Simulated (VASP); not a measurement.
# Zr2PbO (P4/nmm) in VASP: notebook, part 3 of 3

VASP 6.6.1.

**5. Single point, PBE, collinear spin**

This run uses another cell than the first one, of 19.19 Å³/atom.

Contents of INCAR:

```
SYSTEM = Zr2PbO
PREC     = Accurate       ! precision mode
ENCUT    = 520            ! plane-wave cutoff, eV
EDIFF    = 1E-6           ! SCF threshold, eV
ISMEAR   = 0              ! smearing method
SIGMA    = 0.1            ! smearing width, eV
LREAL    = .FALSE.        ! projectors in reciprocal space
LASPH    = .TRUE.         ! aspherical terms in the spheres
NELM     = 150            ! most SCF steps
ALGO     = Normal         ! electronic algorithm
ISIF     = 2              ! what is computed and relaxed
LWAVE    = .FALSE.        ! write WAVECAR
LCHARG   = .FALSE.        ! write CHGCAR
ISPIN    = 2              ! spin polarisation
MAGMOM   = 1 1 1 1 0 0 0 0 ! initial moments
LORBIT   = 11             ! projections on sites
LMAXMIX  = 4              ! l up to which the mixer works
GGA      = PE             ! functional
NBANDS   = 58             ! bands
```

Contents of KPOINTS:

```
regular mesh
0
G
  4 4 2
  0 0 0
```

Contents of POSCAR:

```
Zr2PbO
1.0
    4.2900935301      0.0000000000      0.0000000000
    0.0000000000      4.2900935301      0.0000000000
    0.0000000000      0.0000000000      8.3403621698
Zr Pb O
4 2 2
Direct
    0.0000000000      0.0000000000      0.0000000000
    0.5000000000      0.5000000000      0.0000000000
    0.0000000000      0.5000000000      0.6610455459
    0.5000000000      0.0000000000      0.3389544541
    0.0000000000      0.5000000000      0.3043036185
    0.5000000000      0.0000000000      0.6956963815
    0.0000000000      0.5000000000      0.9314240532
    0.5000000000      0.0000000000      0.0685759468
```

Potentials or basis: VASP PAW PBE potentials, release 64 (Zr_sv, Pb_d, O).

The run is started by

```
$ cat potpaw_PBE.64/Zr_sv/POTCAR potpaw_PBE.64/Pb_d/POTCAR potpaw_PBE.64/O/POTCAR > POTCAR
$ mpirun -np 1 vasp_std > vasp.out
```

OUTCAR:

```text
SYSTEM = Zr2PbO
   PREC = Accurate
   ENCUT = 520
   EDIFF = 1E-6
   ISMEAR = 0
   LREAL = .FALSE.
   LASPH = .TRUE.
   NELM = 150
   ISIF = 2
   ISPIN = 2
   LORBIT = 11
   GGA = PE

 ion  position               nearest neighbor table
   1  0.000  0.000  0.000-   7 2.22   8 2.22   7 2.22   8 2.22   2 3.03   2 3.03   2 3.03   2 3.03
                             5 3.32   6 3.32   5 3.32   6 3.32   4 3.55   4 3.55   3 3.55   3 3.55
   2  0.500  0.500  0.000-   7 2.22   8 2.22   8 2.22   7 2.22   1 3.03   1 3.03   1 3.03   1 3.03
                             5 3.32   5 3.32   6 3.32   6 3.32   3 3.55   4 3.55   3 3.55   4 3.55
   3  0.000  0.500  0.661-   7 2.26   5 2.98   6 3.05   6 3.05   6 3.05   6 3.05   2 3.55   2 3.55
                             1 3.55   1 3.55
   4  0.500  0.000  0.339-   8 2.26   6 2.98   5 3.05   5 3.05   5 3.05   5 3.05   2 3.55   1 3.55
                             1 3.55   2 3.55
   5  0.000  0.500  0.304-   3 2.98   4 3.05   4 3.05   4 3.05   4 3.05   1 3.32   2 3.32   2 3.32
                             1 3.32
   6  0.500  0.000  0.696-   4 2.98   3 3.05   3 3.05   3 3.05   3 3.05   1 3.32   1 3.32   2 3.32
                             2 3.32
   7  0.000  0.500  0.931-   1 2.22   2 2.22   1 2.22   2 2.22   3 2.26
   8  0.500  0.000  0.069-   1 2.22   2 2.22   2 2.22   1 2.22   4 2.26

  LATTYP: Found a simple tetragonal cell.
 ALAT       =     4.2900935301
 C/A-ratio  =     1.9440979809

  Lattice vectors:
[... 1641 lines left out ...]
      direct lattice vectors                 reciprocal lattice vectors
     4.290093530  0.000000000  0.000000000     0.233095151  0.000000000  0.000000000
     0.000000000  4.290093530  0.000000000     0.000000000  0.233095151  0.000000000
     0.000000000  0.000000000  8.340362170     0.000000000  0.000000000  0.119898870

 POSITION                                       TOTAL-FORCE (eV/Angst)
 -----------------------------------------------------------------------------------
      0.00000      0.00000      0.00000        -0.000000      0.000000      0.000000
      2.14505      2.14505      0.00000        -0.000000     -0.000000      0.000000
      0.00000      2.14505      5.51336        -0.000000      0.000000     -0.015533
      2.14505      0.00000      2.82700        -0.000000     -0.000000      0.015533
      0.00000      2.14505      2.53800        -0.000000     -0.000000      0.006665
      2.14505      0.00000      5.80236         0.000000     -0.000000     -0.006665
      0.00000      2.14505      7.76841         0.000000     -0.000000     -0.026380
      2.14505      0.00000      0.57195        -0.000000     -0.000000      0.026380
 -----------------------------------------------------------------------------------
    total drift:                                0.000000     -0.000000     -0.000000

  FREE ENERGIE OF THE ION-ELECTRON SYSTEM (eV)
  ---------------------------------------------------
  free  energy   TOTEN  =       -61.2359353607 eV

  energy  without entropy=      -61.2159312447  energy(sigma->0) =      -61.22593330

 total charge

# of ion       s       p       d       tot
------------------------------------------
    1        2.145   5.993   1.704   9.842
    2        2.145   5.993   1.704   9.842
    3        2.130   5.958   1.595   9.683
    4        2.130   5.958   1.595   9.683
    5        1.237   1.218   9.796  12.251
    6        1.237   1.218   9.796  12.251
    7        1.559   3.491   0.000   5.050
    8        1.559   3.491   0.000   5.050
--------------------------------------------------
tot         14.143  33.320  26.189  73.652

 magnetization (x)

# of ion       s       p       d       tot
------------------------------------------
    1       -0.000   0.000  -0.000  -0.000
    2       -0.000   0.000  -0.000  -0.000
    3       -0.000   0.000  -0.000  -0.000
    4       -0.000   0.000  -0.000  -0.000
    5        0.000   0.000  -0.000   0.000
    6        0.000   0.000  -0.000   0.000
    7       -0.000   0.000   0.000   0.000
    8       -0.000   0.000   0.000   0.000
--------------------------------------------------
tot         -0.000   0.000  -0.000  -0.000
```

OSZICAR:

```text
N       E                     dE             d eps       ncg     rms          rms(c)
DAV:   1     0.125792023244E+04    0.12579E+04   -0.42660E+04  2784   0.172E+03
DAV:   2     0.101486517346E+03   -0.11564E+04   -0.11028E+04  2962   0.516E+02
DAV:   3    -0.542638928282E+02   -0.15575E+03   -0.15055E+03  3728   0.202E+02
DAV:   4    -0.670612055474E+02   -0.12797E+02   -0.12621E+02  4664   0.519E+01
DAV:   5    -0.678719883721E+02   -0.81078E+00   -0.80884E+00  4560   0.972E+00    0.304E+01
DAV:   6    -0.609964331997E+02    0.68756E+01   -0.30907E+01  3512   0.234E+01    0.125E+01
DAV:   7    -0.612164646962E+02   -0.22003E+00   -0.52565E+00  3942   0.963E+00    0.774E+00
DAV:   8    -0.612548679911E+02   -0.38403E-01   -0.92515E-01  4094   0.392E+00    0.363E+00
DAV:   9    -0.612379565460E+02    0.16911E-01   -0.17449E-01  3914   0.196E+00    0.827E-01
DAV:  10    -0.612376275774E+02    0.32897E-03   -0.58225E-02  3822   0.996E-01    0.642E-01
DAV:  11    -0.612360743113E+02    0.15533E-02   -0.14008E-02  4160   0.586E-01    0.250E-01
DAV:  12    -0.612359125335E+02    0.16178E-03   -0.26475E-03  3842   0.272E-01    0.724E-02
DAV:  13    -0.612359561594E+02   -0.43626E-04   -0.64123E-04  4150   0.119E-01    0.484E-02
DAV:  14    -0.612359345424E+02    0.21617E-04   -0.12625E-04  3996   0.509E-02    0.111E-02
DAV:  15    -0.612359353375E+02   -0.79517E-06   -0.14859E-05  3638   0.180E-02    0.505E-03
DAV:  16    -0.612359353607E+02   -0.23170E-07   -0.99740E-07  2128   0.602E-03
   1 F= -.61235935E+02 E0= -.61225933E+02  d E =-.200041E-01  mag=     0.0000
```

It took 2 min on 1 thread of Intel Xeon 6975P-C (Granite Rapids), shared host; peak memory 0.38 GiB.

What came out:

```
Free energy                                           : -61.2359 eV
Pressure                                              : 0.4 GPa
Largest force                                         : 0.026 eV/Å
Band gap on the k mesh                                : zero (filled and empty bands overlap)
Net moment                                            : 0.00 μB per cell
Valence electrons inside the program's atomic spheres : Zr 9.84, 9.68 (each value once); Pb 12.25; O 5.05
```

Forces in eV/Å, atoms in the order of the input:
```
Zr   0.000  0.000  0.000
Zr   0.000  0.000  0.000
Zr   0.000  0.000 -0.016
Zr   0.000  0.000  0.016
Pb   0.000  0.000  0.007
Pb   0.000  0.000 -0.007
O    0.000  0.000 -0.026
O    0.000  0.000  0.026
```

Caveat: the k points lie up to 0.38 Å⁻¹ apart; spin-orbit coupling is left out, which moves the levels of the heavy elements.

**6. Overview**

| task | spin | cell | cutoff (eV) | gap on the mesh (eV) | pressure (GPa) | largest force (eV/Å) |
| --- | --- | --- | --- | --- | --- | --- |
| single point | off | a = 4.234, b = 4.234, c = 8.422 Å, 8 atoms, atomic positions A | 520 | none | 5.5 | 2.24 |
| single point | off | a = 4.290, b = 4.290, c = 8.340 Å, 8 atoms, atomic positions B | 520 | none | 0.3 | 0.03 |
| relaxation of cell and atoms | off | relaxed from a = 4.234, b = 4.234, c = 8.422 Å, 8 atoms, atomic positions A | 600 | none | 0.1 | 0.01 |
| single point | collinear | a = 4.290, b = 4.290, c = 8.340 Å, 8 atoms, atomic positions B | 520 | none | 0.4 | 0.03 |

Alike in all rows: level PBE; potentials or basis VASP PAW PBE potentials, release 64 (Zr_sv, Pb_d, O); k mesh 4 × 4 × 2; smearing gaussian 0.1 eV.

Caveats: all runs use coarse meshes; spin-orbit coupling is left out, which moves the levels of the heavy elements; forces of over 1 eV/Å act on the atoms, so gaps and moduli don't describe the material at rest (at least some runs).

Total energies depend on the potentials used, so only differences within one code and one set of settings carry meaning.
